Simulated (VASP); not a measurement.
# SnTe (I4/mmm) in VASP: notebook

The runs below take SnTe through single point, with r2SCAN.

Program: VASP 6.6.1. These are calculated values, not measurements. Logs are shortened: lines on timing, memory, paths and dates and some standing lists are left out, and cuts for length are marked.

## Step 1: The cell of the first run

Symmetry: I4/mmm, No. 139, tetragonal system. Conventional cell: a = 4.510 Å, b = 4.510 Å, c = 6.570 Å, α = 90.00°, β = 90.00°, γ = 90.00°. Sn (site symmetry 4/mmm) has 6 Te at 3.19 to 3.29 Å within 4.2 Å. Te (site symmetry 4/mmm) has 6 Sn at 3.19 to 3.29 Å within 4.2 Å.

## Step 2: Single point, r2SCAN, non-collinear spin, zero start, spin-orbit coupling (uniaxial z strain +3.0%)

POSCAR reads:

```
SnTe
1.0
    0.0000000000      3.1893303454      3.2850102558
    3.1893303454      0.0000000000      3.2850102558
    3.1893303454      3.1893303454      0.0000000000
Sn Te
1 1
Direct
    0.0000000000      0.0000000000      0.0000000000
    0.5000000000      0.5000000000      0.5000000000
```

INCAR.step1 reads:

```
PREC = Accurate ; ENCUT = 520
ISMEAR = -1 ; SIGMA = 0.02
LREAL = F ; LASPH = T
NELM = 150 ; MAGMOM = 0 0 0 0 0 0
LSORBIT = T ; GGA_COMPAT = F
NBANDS = 32 ; GGA = PE
ALGO = Normal ; EDIFF = 1E-4
LWAVE = T ; LCHARG = F
```

INCAR.step2 reads:

```
PREC = Accurate ; ENCUT = 520
EDIFF = 1E-6 ; ISMEAR = -1
SIGMA = 0.02 ; LREAL = F
LASPH = T ; NELM = 150
ALGO = Normal ; ISIF = 2
LWAVE = F ; LCHARG = F
MAGMOM = 0 0 0 0 0 0 ; LORBIT = 11
LSORBIT = T ; GGA_COMPAT = F
LORBMOM = T ; METAGGA = R2SCAN
LMIXTAU = T ; NBANDS = 32
ISTART = 1
```

KPOINTS reads:

```
regular mesh
0
Gamma
  8 8 8
```

Potentials or basis: VASP PAW PBE potentials, release 64 (Sn_d, Te).

On the command line:

```console
> cat potpaw_PBE.64/Sn_d/POTCAR potpaw_PBE.64/Te/POTCAR > POTCAR
> cp INCAR.step1 INCAR
> mpirun -np 1 vasp_ncl > vasp.out
> cp INCAR.step2 INCAR
> mpirun -np 1 vasp_ncl > vasp.out
```

OUTCAR:

```text
PREC = Accurate
   ENCUT = 520
   EDIFF = 1E-6
   ISMEAR = -1
   LREAL = F
   LASPH = T
   NELM = 150
   ISIF = 2
   LORBIT = 11
   LSORBIT = T
   METAGGA = R2SCAN
   ISTART = 1

 ion  position               nearest neighbor table
   1  0.000  0.000  0.000-   2 3.19   2 3.19   2 3.19   2 3.19   2 3.29   2 3.29
   2  0.500  0.500  0.500-   1 3.19   1 3.19   1 3.19   1 3.19   1 3.29   1 3.29

  LATTYP: Found a body centered tetragonal cell.
 ALAT       =     4.5103942294
 C/A-ratio  =     1.4566399693

  Lattice vectors:

 A1 = (  -3.1893303454,   0.0000000000,   3.2850102558)
 A2 = (   3.1893303454,   0.0000000000,   3.2850102558)
 A3 = (   0.0000000000,   3.1893303454,  -3.2850102558)

Analysis of symmetry for initial positions (statically):
=====================================================================
 Subroutine PRICEL returns:
 Original cell was already a primitive cell.

 Routine SETGRP: Setting up the symmetry group for a
 body centered tetragonal supercell.

 Subroutine GETGRP returns: Found 16 space group operations
 (whereof 16 operations were pure point group operations)
 out of a pool of 16 trial point group operations.

The static configuration has the point symmetry D_4h.

Analysis of symmetry for dynamics (positions and initial velocities):
=====================================================================
 Subroutine PRICEL returns:
 Original cell was already a primitive cell.

 Routine SETGRP: Setting up the symmetry group for a
 body centered tetragonal supercell.

 Subroutine GETGRP returns: Found 16 space group operations
 (whereof 16 operations were pure point group operations)
 out of a pool of 16 trial point group operations.

The dynamic configuration has the point symmetry D_4h.

Analysis of structural, dynamic, and magnetic symmetry:
=====================================================================
 Subroutine PRICEL returns:
 Original cell was already a primitive cell.

 Routine SETGRP: Setting up the symmetry group for a
 body centered tetragonal supercell.

 Subroutine GETGRP returns: Found 16 space group operations
 (whereof 16 operations were pure point group operations)
 out of a pool of 16 trial point group operations.

The overall configuration has the point symmetry D_4h.

 Subroutine INISYM returns: Found 16 space group operations
 (whereof 16 operations are pure point group operations),
 and found     1 'primitive' translations

----------------------------------------------------------------------------------------

                                     Primitive cell

  volume of cell :      66.8291

  direct lattice vectors                    reciprocal lattice vectors
     0.000000000  3.189330345  3.285010256    -0.156772722  0.156772722  0.152206526
     3.189330345  0.000000000  3.285010256     0.156772722 -0.156772722  0.152206526
     3.189330345  3.189330345  0.000000000     0.156772722  0.156772722 -0.152206526

  length of vectors
     4.578550036  4.578550036  4.510394229     0.268927870  0.268927870  0.268927870

  position of ions in fractional coordinates (direct lattice)
     0.000000000  0.000000000  0.000000000
     0.500000000  0.500000000  0.500000000

  ion indices of the primitive-cell ions
   primitive index   ion index
                 1           1
                 2           2

----------------------------------------------------------------------------------------

 KPOINTS: regular mesh

Automatic generation of k-mesh.
 Grid dimensions read from file:
 generate k-points for:    8    8    8

 Generating k-lattice:

  Cartesian coordinates                     Fractional coordinates (reciprocal lattice)
    -0.019596590  0.019596590  0.019025816     0.125000000  0.000000000  0.000000000
     0.019596590 -0.019596590  0.019025816     0.000000000  0.125000000  0.000000000
     0.019596590  0.019596590 -0.019025816     0.000000000  0.000000000  0.125000000

  Length of vectors
     0.033615984  0.033615984  0.033615984

  Shift w.r.t. Gamma in fractional coordinates (k-lattice)
     0.000000000  0.000000000  0.000000000

 Subroutine IBZKPT returns following result:
 ===========================================

 Found     59 irreducible k-points:

 Following reciprocal coordinates:
            Coordinates               Weight
[... 41 lines left out ...]
   ENCUT  =  520.0 eV  38.22 Ry    6.18 a.u.   8.51  8.51  8.39*2*pi/ulx,y,z
   NELM   =    150;   NELMIN=  2; NELMDL=  0     # of ELM steps
   EDIFF  = 0.1E-05   stopping-criterion for ELM
   LREAL  =      F    real-space projection
[... 7 lines left out ...]
   TEBEG  =    0.0;   TEEND  =   0.0 temperature during run
   PSTRESS=    0.0 pullay stress
   NELECT =      20.0000    total number of electrons
   NUPDOWN=      -1.0000    fix difference up-down
   EMIN   =  10.00;   EMAX   =-10.00  energy-range for DOS
   EFERMI =   0.00;   METHOD = LEGACY
   ISMEAR =    -1;   SIGMA  =   0.02  broadening in eV -4-tet -1-fermi 0-gaus
   EFERMI_NEDOS =   21; number of points for ismear=-14 and -15
   IALGO  =     38    algorithm
   IMIX   =      4    mixing-type and parameters
     AMIX     =   0.40;   BMIX     =  1.00
     AMIX_MAG =   1.60;   BMIX_MAG =  1.00
  volume/ion in A,a.u.               =      33.41       225.49
  Fermi-wavevector in a.u.,A,eV,Ry     =   1.095039  2.069324 16.314887  1.199110
  Thomas-Fermi vector in A             =   2.231355
   LORBIT       =     11    0 simple, 1 ext, 2 COOP (PROOUT), +10 PAW based schemes
   METAGGA = R2SCAN    functional components
   LHFCALC =     F    Hartree Fock is set to
   AEXX    =    0.0000 exact exchange contribution
   IVDW    =     0    specifies the selected vdW correction
   LEPSILON=     F    determine dielectric tensor
   LRPA    =     F    only Hartree local field effects (RPA)
  energy-cutoff  :      520.00
  volume of cell :       66.83
 maximum number of plane-waves:      3698
 NGX is ok and might be reduce to    36

 number of electron      20.0000002 magnetization      -0.0000000      0.0000000     -0.0000000

 number of electron      20.0000002 magnetization       0.0000000     -0.0000000      0.0000000

 number of electron      20.0000002 magnetization      -0.0000000     -0.0000000     -0.0000000

 Free energy of the ion-electron system (eV)
  ---------------------------------------------------
  ext. energy  EPLUGINS =         0.00000000
  ---------------------------------------------------
  free energy    TOTEN  =       -50.80310437 eV

  energy without entropy =      -50.80268161  energy(sigma->0) =      -50.80289299

 E-fermi :   6.1722     XC(G=0):  -9.7513

 val. band max:        6.1648576475   @ k =   0.5000   0.0000   0.0000
 cond. band min:       6.1796158001   @ k =   0.5000   0.0000   0.0000
 fundamental gap:      0.0147581525
 Fermi energy:         6.1722367257

 k-point     1 :       0.0000    0.0000    0.0000
  band No.  band energies     occupation
      1     -17.1486      1.00000
      2     -17.1486      1.00000
      3     -17.1392      1.00000
      4     -17.1392      1.00000
      5     -16.1087      1.00000
      6     -16.1087      1.00000
[... 829 lines left out ...]
     31      14.4553      0.00000
     32      14.4553      0.00000

 [... further k-points ...]

------------------------ aborting loop because EDIFF is reached ----------------------------------------

  FORCE on cell =-STRESS in cart. coord.  units (eV):
  Direction    XX          YY          ZZ          XY          YZ          ZX
  --------------------------------------------------------------------------------------
  -------------------------------------------------------------------------------------
  Total       -0.1246346     -0.1246346     -1.3127740      0.0000000      0.0000000      0.0000000
  in kB       -2.9880202     -2.9880202    -31.4727585      0.0000000      0.0000000      0.0000000
  external PRESSURE =     -12.4829330 kB  Pullay stress =       0.0000000 kB

 VOLUME and BASIS-vectors are now :
 -----------------------------------------------------------------------------
  energy-cutoff  :      520.00
  volume of cell :       66.83
      direct lattice vectors                 reciprocal lattice vectors
     0.000000000  3.189330345  3.285010256    -0.156772722  0.156772722  0.152206526
     3.189330345  0.000000000  3.285010256     0.156772722 -0.156772722  0.152206526
     3.189330345  3.189330345  0.000000000     0.156772722  0.156772722 -0.152206526

 POSITION                                       TOTAL-FORCE (eV/Angst)
 -----------------------------------------------------------------------------------
      0.00000      0.00000      0.00000         0.000000     -0.000000      0.000000
      3.18933      3.18933      3.28501        -0.000000      0.000000     -0.000000
 -----------------------------------------------------------------------------------
    total drift:                               -0.000000      0.000000      0.000000

  FREE ENERGIE OF THE ION-ELECTRON SYSTEM (eV)
  ---------------------------------------------------
  free  energy   TOTEN  =       -50.8031043721 eV

  energy  without entropy=      -50.8026816115  energy(sigma->0) =      -50.80289299

 orbital moment (x)

 # of ion     p       d       tot
 ----------------------------------------
  1         0.000   0.000   0.000
  2         0.000   0.000   0.000
 ----------------------------------------
            0.000   0.000   0.000

 orbital moment (y)

 # of ion     p       d       tot
 ----------------------------------------
  1         0.000  -0.000  -0.000
  2         0.000  -0.000  -0.000
 ----------------------------------------
            0.000  -0.000  -0.000

 orbital moment (z)

 # of ion     p       d       tot
 ----------------------------------------
  1         0.000   0.000   0.000
  2         0.000   0.000   0.000
 ----------------------------------------
            0.000   0.000   0.000

 Spin-Orbit-Coupling matrix elements

 Ion:    1  E_soc:     -0.0894361
 l=   1
     0.0000000    -0.0088964    -0.0089370
    -0.0088964     0.0000000    -0.0088964
    -0.0089370    -0.0088964     0.0000000
 l=   2
     0.0000000    -0.0011883     0.0000000    -0.0011883    -0.0048094
    -0.0011883     0.0000000    -0.0036046    -0.0011892    -0.0012020
     0.0000000    -0.0036046     0.0000000    -0.0036046     0.0000000
    -0.0011883    -0.0011892    -0.0036046     0.0000000    -0.0012020
    -0.0048094    -0.0012020     0.0000000    -0.0012020     0.0000000
 l=   3
     0.0000000     0.0000000     0.0000000     0.0000000     0.0000000     0.0000000     0.0000000
     0.0000000     0.0000000     0.0000000     0.0000000     0.0000000     0.0000000     0.0000000
     0.0000000     0.0000000     0.0000000     0.0000000     0.0000000     0.0000000     0.0000000
     0.0000000     0.0000000     0.0000000     0.0000000     0.0000000     0.0000000     0.0000000
     0.0000000     0.0000000     0.0000000     0.0000000     0.0000000     0.0000000     0.0000000
     0.0000000     0.0000000     0.0000000     0.0000000     0.0000000     0.0000000     0.0000000
     0.0000000     0.0000000     0.0000000     0.0000000     0.0000000     0.0000000     0.0000000

 Ion:    2  E_soc:     -0.1916338
 l=   1
     0.0000000    -0.0320208    -0.0317598
    -0.0320208     0.0000000    -0.0320208
    -0.0317598    -0.0320208     0.0000000
 l=   2
     0.0000000    -0.0000098     0.0000000    -0.0000098     0.0000013
    -0.0000098     0.0000000     0.0000052    -0.0000075    -0.0000000
     0.0000000     0.0000052     0.0000000     0.0000052     0.0000000
    -0.0000098    -0.0000075     0.0000052     0.0000000    -0.0000000
     0.0000013    -0.0000000     0.0000000    -0.0000000     0.0000000
 l=   3
     0.0000000     0.0000000     0.0000000     0.0000000     0.0000000     0.0000000     0.0000000
     0.0000000     0.0000000     0.0000000     0.0000000     0.0000000     0.0000000     0.0000000
     0.0000000     0.0000000     0.0000000     0.0000000     0.0000000     0.0000000     0.0000000
     0.0000000     0.0000000     0.0000000     0.0000000     0.0000000     0.0000000     0.0000000
     0.0000000     0.0000000     0.0000000     0.0000000     0.0000000     0.0000000     0.0000000
     0.0000000     0.0000000     0.0000000     0.0000000     0.0000000     0.0000000     0.0000000
     0.0000000     0.0000000     0.0000000     0.0000000     0.0000000     0.0000000     0.0000000

 total charge

# of ion       s       p       d       tot
------------------------------------------
    1        1.349   0.711   9.973  12.033
    2        1.382   1.993   0.025   3.400
--------------------------------------------------
tot          2.731   2.704   9.998  15.434

 magnetization (x)

# of ion       s       p       d       tot
------------------------------------------
    1       -0.000  -0.000  -0.000  -0.000
    2        0.000   0.000   0.000   0.000
--------------------------------------------------
tot         -0.000  -0.000  -0.000  -0.000

 magnetization (y)

# of ion       s       p       d       tot
------------------------------------------
    1        0.000   0.000   0.000   0.000
    2        0.000   0.000   0.000   0.000
--------------------------------------------------
tot          0.000   0.000   0.000   0.000

 magnetization (z)

# of ion       s       p       d       tot
------------------------------------------
    1        0.000   0.000   0.000   0.000
    2        0.000   0.000   0.000   0.000
--------------------------------------------------
tot          0.000   0.000   0.000   0.000
```

It took 32 min on 1 thread of Intel Xeon 8259CL, shared host; peak memory 0.58 GiB.

Results:

| Property | Result |
| --- | --- |
| Free energy | -50.8031 eV |
| Pressure | -1.2 GPa |
| Net moment | 0.00 μB per cell |
| Valence electrons inside the program's atomic spheres | Sn 12.03; Te 3.40 |

Moments on the atoms (μB; x, y, z):
```
Sn  0.00 0.00 0.00
Te  0.00 0.00 0.00
```

Caveat: the cell differs from its parent crystal (uniaxial z strain +3.0%); the PAW data sets were made with another functional, which shifts forces and pressure a little.

## Step 3: Single point, r2SCAN (uniaxial z strain +4.0%)

POSCAR reads:

```
SnTe
1.0
    0.0000000000      3.1893303454      3.3169035593
    3.1893303454      0.0000000000      3.3169035593
    3.1893303454      3.1893303454      0.0000000000
Sn Te
1 1
Direct
    0.0000000000      0.0000000000      0.0000000000
    0.5000000000      0.5000000000      0.5000000000
```

INCAR.step1 reads:

```
PREC = Accurate
ENCUT = 550
ISMEAR = -1
SIGMA = 0.02
LREAL = F
LASPH = T
NELM = 120
NBANDS = 17
GGA = PE
ALGO = Normal
EDIFF = 1E-5
LWAVE = T
LCHARG = F
GGA_COMPAT = F
```

INCAR.step2 reads:

```
PREC = Accurate
ENCUT = 550
EDIFF = 1E-6
ISMEAR = -1
SIGMA = 0.02
LREAL = F
LASPH = T
NELM = 120
ALGO = Normal
ISIF = 2
LWAVE = F
LCHARG = F
METAGGA = R2SCAN
LMIXTAU = T
NBANDS = 17
ISTART = 1
GGA_COMPAT = F
```

KPOINTS reads:

```
Automatic mesh
0
Gamma
  8 8 8
```

Potentials or basis: VASP PAW PBE potentials, release 64 (Sn_d, Te).

On the command line:

```console
> cat potpaw_PBE.64/Sn_d/POTCAR potpaw_PBE.64/Te/POTCAR > POTCAR
> cp INCAR.step1 INCAR
> mpirun -np 1 vasp_std > vasp.out
> cp INCAR.step2 INCAR
> mpirun -np 1 vasp_std > vasp.out
```

Run time: 3.1 min. Hardware: 1 thread of Intel Xeon (Emerald Rapids), shared host; peak memory 0.26 GiB.

It converged, with:

* Free energy: -50.6515 eV
* Pressure: -1.5 GPa
* Band gap on the k mesh: 0.15 eV

Stress tensor (GPa, compression positive):
```
-0.27  0.00  0.00
 0.00 -0.27  0.00
 0.00  0.00 -3.97
```

Levels at points of the mesh, in eV from the valence-band top:
```tsv
k point	band 6	band 7	band 8	band 9	band 10	band 11	band 12	band 13	band 14	band 15
(0.00, 0.00, 0.00)	-12.87	-4.96	-2.34	-2.34	-1.93	2.75	3.65	3.65	5.01	5.28
(0.50, 0.00, 0.00)	-11.70	-8.34	-1.90	-1.81	0.00	0.15	0.49	0.54	8.08	8.85
(0.50, 0.50, 0.00)	-11.58	-6.47	-5.30	-3.62	-3.62	2.75	4.93	4.93	5.79	9.10
(0.50, 0.00, 0.50)	-11.37	-6.71	-5.40	-3.92	-3.48	2.66	4.27	5.26	6.43	8.98
```

Caveat: the cell differs from its parent crystal (uniaxial z strain +4.0%); semilocal functionals underestimate gaps, and a narrow one can read as zero; the PAW data sets were made with another functional, which shifts forces and pressure a little; spin-orbit coupling is left out, which moves the levels of the heavy elements. A k mesh can miss the band edges.
